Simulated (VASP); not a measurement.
# Ni (Fm-3m) in VASP: further runs

Runs on Ni. Level: LDA. Tasks: single point.

Everything below comes from runs of VASP 6.6.1. Logs are shortened: lines on timing, memory, paths and dates and some standing lists are left out, and cuts for length are marked.

## Step 1: The cell of the first run

It takes space group Fm-3m (No. 225, cubic). Conventional cell: a = 3.524 Å, b = 3.524 Å, c = 3.524 Å, α = 90.00°, β = 90.00°, γ = 90.00°. Ni (site symmetry m-3m) has 12 Ni at 2.49 Å within 3.3 Å.

## Step 2: Single point, LDA

Contents of INCAR:

```
  ALGO = Normal
  EDIFF = 1E-6
  ENCUT = 520
  ISIF = 2
  ISMEAR = -1
  LASPH = True
  LCHARG = True
  LELF = True
  LREAL = False
  LVHAR = True
  LWAVE = False
  NBANDS = 11
  NELM = 80
  PREC = Accurate
  SIGMA = 0.1
```

Contents of KPOINTS:

```
k-points
0
Gamma
  16 16 16
```

Contents of POSCAR:

```
Ni
1.0
    0.0000000000      1.7619350000      1.7619350000
    1.7619350000      0.0000000000      1.7619350000
    1.7619350000      1.7619350000      0.0000000000
Ni
1
Direct
    0.0000000000      0.0000000000      0.0000000000
```

Potentials or basis: VASP PAW LDA potentials, release 64 (Ni).

Launch:

```sh
cat potpaw_LDA.64/Ni/POTCAR > POTCAR
mpirun -np 1 vasp_std > vasp.out
```

OUTCAR:

```text
EDIFF = 1E-6
   ENCUT = 520
   ISIF = 2
   ISMEAR = -1
   LASPH = True
   LREAL = False
   NELM = 80
   PREC = Accurate

 ion  position               nearest neighbor table
   1  0.000  0.000  0.000-

  LATTYP: Found a face centered cubic cell.
 ALAT       =     3.5238700000

  Lattice vectors:

 A1 = (   0.0000000000,   1.7619350000,   1.7619350000)
 A2 = (   1.7619350000,   0.0000000000,   1.7619350000)
 A3 = (   1.7619350000,   1.7619350000,   0.0000000000)

Analysis of symmetry for initial positions (statically):
=====================================================================
 Subroutine PRICEL returns:
 Original cell was already a primitive cell.

 Routine SETGRP: Setting up the symmetry group for a
 face centered cubic supercell.

 Subroutine GETGRP returns: Found 48 space group operations
 (whereof 48 operations were pure point group operations)
 out of a pool of 48 trial point group operations.

The static configuration has the point symmetry O_h .

Analysis of symmetry for dynamics (positions and initial velocities):
=====================================================================
 Subroutine PRICEL returns:
 Original cell was already a primitive cell.

 Routine SETGRP: Setting up the symmetry group for a
 face centered cubic supercell.

 Subroutine GETGRP returns: Found 48 space group operations
 (whereof 48 operations were pure point group operations)
 out of a pool of 48 trial point group operations.

The dynamic configuration has the point symmetry O_h .

 Subroutine INISYM returns: Found 48 space group operations
 (whereof 48 operations are pure point group operations),
 and found     1 'primitive' translations

----------------------------------------------------------------------------------------

                                     Primitive cell

  volume of cell :      10.9396

  direct lattice vectors                    reciprocal lattice vectors
     0.000000000  1.761935000  1.761935000    -0.283778914  0.283778914  0.283778914
     1.761935000  0.000000000  1.761935000     0.283778914 -0.283778914  0.283778914
     1.761935000  1.761935000  0.000000000     0.283778914  0.283778914 -0.283778914

  length of vectors
     2.491752373  2.491752373  2.491752373     0.491519496  0.491519496  0.491519496

  position of ions in fractional coordinates (direct lattice)
     0.000000000  0.000000000  0.000000000

  ion indices of the primitive-cell ions
   primitive index   ion index
                 1           1

----------------------------------------------------------------------------------------

 KPOINTS: k-points

Automatic generation of k-mesh.
 Grid dimensions read from file:
 generate k-points for:   16   16   16

 Generating k-lattice:

  Cartesian coordinates                     Fractional coordinates (reciprocal lattice)
    -0.017736182  0.017736182  0.017736182     0.062500000  0.000000000  0.000000000
     0.017736182 -0.017736182  0.017736182     0.000000000  0.062500000  0.000000000
     0.017736182  0.017736182 -0.017736182     0.000000000  0.000000000  0.062500000

  Length of vectors
     0.030719969  0.030719969  0.030719969

  Shift w.r.t. Gamma in fractional coordinates (k-lattice)
     0.000000000  0.000000000  0.000000000

 Subroutine IBZKPT returns following result:
 ===========================================

 Found    145 irreducible k-points:

 Following reciprocal coordinates:
            Coordinates               Weight
  0.000000  0.000000  0.000000      1.000000
  0.062500  0.000000  0.000000      8.000000
  0.125000  0.000000  0.000000      8.000000
  0.187500  0.000000  0.000000      8.000000
  0.250000  0.000000  0.000000      8.000000
  0.312500  0.000000  0.000000      8.000000
[... 16 lines left out ...]
 -0.125000  0.062500  0.000000     24.000000
 -0.062500  0.062500  0.000000     12.000000
 [... further k-points ...]
   k-points           NKPTS =    145   k-points in BZ     NKDIM =    145   number of bands    NBANDS=     11
   number of dos      NEDOS =    301   number of ions     NIONS =      1
   total plane-waves  NPLWV =   8000
   dimension x,y,z NGX =    20 NGY =   20 NGZ =   20
   dimension x,y,z NGXF=    40 NGYF=   40 NGZF=   40
   ions per type =               1
   NGX,Y,Z   is equivalent  to a cutoff of  13.34, 13.34, 13.34 a.u.
   NGXF,Y,Z  is equivalent  to a cutoff of  26.69, 26.69, 26.69 a.u.
 SYSTEM =  unknown system
   PREC   = accura    normal or accurate (medium, high low for compatibility)
   ISTART =      0    job   : 0-new  1-cont  2-samecut
   ICHARG =      2    charge: 1-file 2-atom 10-const
   ISPIN  =      1    spin polarized calculation?
   LNONCOLLINEAR =      F non collinear calculations
   LSORBIT =      F    spin-orbit coupling
   LASPH  =      T    aspherical Exc in radial PAW
   ENCUT  =  520.0 eV  38.22 Ry    6.18 a.u.   4.63  4.63  4.63*2*pi/ulx,y,z
   NELM   =     80;   NELMIN=  2; NELMDL= -5     # of ELM steps
   EDIFF  = 0.1E-05   stopping-criterion for ELM
   LREAL  =      F    real-space projection
   EDIFFG = 0.1E-04   stopping-criterion for IOM
   NSW    =      0    number of steps for IOM
   IBRION =     -1    ionic relax: 0-MD 1-quasi-New 2-CG
   NFREE  =      0    steps in history (QN), initial steepest desc. (CG)
   ISIF   =      2    stress and relaxation
   ISYM   =      2    0-nonsym 1-usesym 2-fastsym
   POTIM  = 0.5000    time-step for ionic-motion
   TEBEG  =    0.0;   TEEND  =   0.0 temperature during run
   PSTRESS=    0.0 pullay stress
   NELECT =      10.0000    total number of electrons
   NUPDOWN=      -1.0000    fix difference up-down
   EMIN   =  10.00;   EMAX   =-10.00  energy-range for DOS
   EFERMI =   0.00;   METHOD = LEGACY
   ISMEAR =    -1;   SIGMA  =   0.10  broadening in eV -4-tet -1-fermi 0-gaus
   EFERMI_NEDOS =   21; number of points for ismear=-14 and -15
   IALGO  =     38    algorithm
   IMIX   =      4    mixing-type and parameters
     AMIX     =   0.40;   BMIX     =  1.00
     AMIX_MAG =   1.60;   BMIX_MAG =  1.00
  volume/ion in A,a.u.               =      10.94        73.82
  Fermi-wavevector in a.u.,A,eV,Ry     =   1.588821  3.002436 34.345893  2.524352
  Thomas-Fermi vector in A             =   2.687765
   LORBIT       =      0    0 simple, 1 ext, 2 COOP (PROOUT), +10 PAW based schemes
   GGA     = CA    functional components
   LHFCALC =     F    Hartree Fock is set to
   AEXX    =    0.0000 exact exchange contribution
   IVDW    =     0    specifies the selected vdW correction
   LEPSILON=     F    determine dielectric tensor
   LRPA    =     F    only Hartree local field effects (RPA)
 non-spin polarized calculation
  energy-cutoff  :      520.00
  volume of cell :       10.94
 maximum number of plane-waves:       306
   NGX =  9   NGY =  9   NGZ =  9

 number of electron      10.0000010 magnetization

 Free energy of the ion-electron system (eV)
  ---------------------------------------------------
  ext. energy  EPLUGINS =         0.00000000
  ---------------------------------------------------
  free energy    TOTEN  =        -6.53226690 eV

  energy without entropy =       -6.44124843  energy(sigma->0) =       -6.48675766

 E-fermi :   8.8157     XC(G=0): -13.5793

 val. band max:        8.8134007419   @ k =   0.3750   0.3125   0.0625
 cond. band min:       8.8165647437   @ k =   0.4375   0.3750   0.0000
 fundamental gap:      0.0031640018
 Fermi energy:         8.8156813392

 k-point     1 :       0.0000    0.0000    0.0000
  band No.  band energies     occupation
      1       0.0221      2.00000
      2       6.9362      2.00000
      3       6.9362      2.00000
      4       6.9362      2.00000
      5       8.0537      1.99902
      6       8.0537      1.99902
      7      32.6765      0.00000
      8      36.4170      0.00000
      9      36.4170      0.00000
     10      36.4170      0.00000
     11      39.4225      0.00000

 k-point     2 :       0.0625    0.0000    0.0000
  band No.  band energies     occupation
      1       0.1744      2.00000
      2       6.8948      2.00000
      3       6.9710      2.00000
      4       6.9710      2.00000
      5       8.0388      1.99915
      6       8.0388      1.99915
      7      32.1651      0.00000
      8      34.6754      0.00000
      9      36.0676      0.00000
     10      36.0676      0.00000
     11      39.9461      0.00000

 k-point     3 :       0.1250    0.0000    0.0000
  band No.  band energies     occupation
      1       0.6231      2.00000
      2       6.7852      2.00000
      3       7.0574      2.00000
      4       7.0574      2.00000
      5       8.0115      1.99936
      6       8.0115      1.99936
      7      29.7609      0.00000
      8      33.6794      0.00000
      9      35.4130      0.00000
     10      35.4130      0.00000
     11      40.6160      0.00000

 k-point     4 :       0.1875    0.0000    0.0000
  band No.  band energies     occupation
      1       1.3397      2.00000
      2       6.6511      2.00000
      3       7.1386      2.00000
      4       7.1386      2.00000
      5       8.0263      1.99925
      6       8.0263      1.99925
      7      26.5814      0.00000
      8      33.2897      0.00000
      9      34.7926      0.00000
     10      34.7926      0.00000
     11      40.6042      0.00000
[... 239 lines left out ...]
 k-point    22 :      -0.1875    0.0625    0.0000
  band No.  band energies     occupation
      1       1.7528      2.00000
      2       6.5601      2.00000
      3       7.1565      2.00000
      4       7.2058      2.00000
      5       7.8934      1.99980
      6       8.2213      1.99477
      7      25.6178      0.00000
      8      30.8769      0.00000
      9      34.8407      0.00000
     10      36.7817      0.00000
     11      38.8352      0.00000

 k-point    23 :      -0.1250    0.0625    0.0000
  band No.  band energies     occupation
      1       0.9644      2.00000
      2       6.6911      2.00000
      3       7.1226      2.00000
      4       7.1243      2.00000
      5       7.8939      1.99980
      6       8.1104      1.99827
      7      28.8029      0.00000
      8      31.5214      0.00000
      9      35.1834      0.00000
     10      37.1071      0.00000
     11      39.0602      0.00000

 k-point    24 :      -0.0625    0.0625    0.0000
  band No.  band energies     occupation
      1       0.4255      2.00000
      2       6.8199      2.00000
      3       7.0213      2.00000
      4       7.0382      2.00000
      5       7.9676      1.99959
      6       8.0694      1.99885
      7      31.3266      0.00000
      8      32.9024      0.00000
      9      35.1888      0.00000
     10      37.0000      0.00000
     11      39.5918      0.00000

 [... further k-points ...]

------------------------ aborting loop because EDIFF is reached ----------------------------------------

  FORCE on cell =-STRESS in cart. coord.  units (eV):
  Direction    XX          YY          ZZ          XY          YZ          ZX
  --------------------------------------------------------------------------------------
  -------------------------------------------------------------------------------------
  Total       -1.2325074     -1.2325074     -1.2325074     -0.0000000      0.0000000     -0.0000000
  in kB     -180.5096640   -180.5096640   -180.5096640     -0.0000000      0.0000000     -0.0000000
  external PRESSURE =    -180.5096640 kB  Pullay stress =       0.0000000 kB

 VOLUME and BASIS-vectors are now :
 -----------------------------------------------------------------------------
  energy-cutoff  :      520.00
  volume of cell :       10.94
      direct lattice vectors                 reciprocal lattice vectors
     0.000000000  1.761935000  1.761935000    -0.283778914  0.283778914  0.283778914
     1.761935000  0.000000000  1.761935000     0.283778914 -0.283778914  0.283778914
     1.761935000  1.761935000  0.000000000     0.283778914  0.283778914 -0.283778914

 POSITION                                       TOTAL-FORCE (eV/Angst)
 -----------------------------------------------------------------------------------
      0.00000      0.00000      0.00000         0.000000      0.000000     -0.000000
 -----------------------------------------------------------------------------------
    total drift:                               -0.000000     -0.000000     -0.000000

  FREE ENERGIE OF THE ION-ELECTRON SYSTEM (eV)
  ---------------------------------------------------
  free  energy   TOTEN  =        -6.5322668961 eV

  energy  without entropy=       -6.4412484256  energy(sigma->0) =       -6.48675766
```

Run time: 39 s. Hardware: 1 thread of AMD EPYC 7R13, shared host; peak memory 0.1 GiB.

What came out:

- Free energy: -6.5323 eV
- Pressure: -18.1 GPa
- Band gap on the k mesh: zero (band 5 reaches 8.96 eV, above the bottom of band 6 at 8.01 eV)

Caveat: the run has no spin polarisation. Spin polarisation is off, so any magnetic state and its effect on volume and gap are missing.

## Step 3: Single point, LDA, collinear spin, zero start

Contents of INCAR:

```
ALGO = Normal
EDIFF = 1E-6
ENCUT = 520
GGA = CA
ISIF = 2
ISMEAR = -1
ISPIN = 2
LASPH = True
LCHARG = False
LMAXMIX = 4
LORBIT = 11
LREAL = False
LWAVE = False
MAGMOM = 0
NBANDS = 15
NELM = 150
NUPDOWN = 0.0
PREC = Accurate
SIGMA = 0.1
```

KPOINTS is that of step 2.

POSCAR is that of step 2.

Potentials or basis: VASP PAW LDA potentials, release 64 (Ni).

Launch:

```sh
cat potpaw_LDA.64/Ni/POTCAR > POTCAR
mpirun -np 1 vasp_std > vasp.out
```

Run time: 1.7 min. Hardware: 1 thread of AMD EPYC 7R13, shared host; peak memory 0.12 GiB.

The run converged. Its results:

```yaml
Free_energy: -6.5323 eV
Pressure: -18.1 GPa
Net_moment: 0.00 μB per cell
Valence_electrons_inside_the_program's_atomic_spheres: Ni 9.31
```

Caveat: the total moment is fixed, so each spin has its own Fermi level.
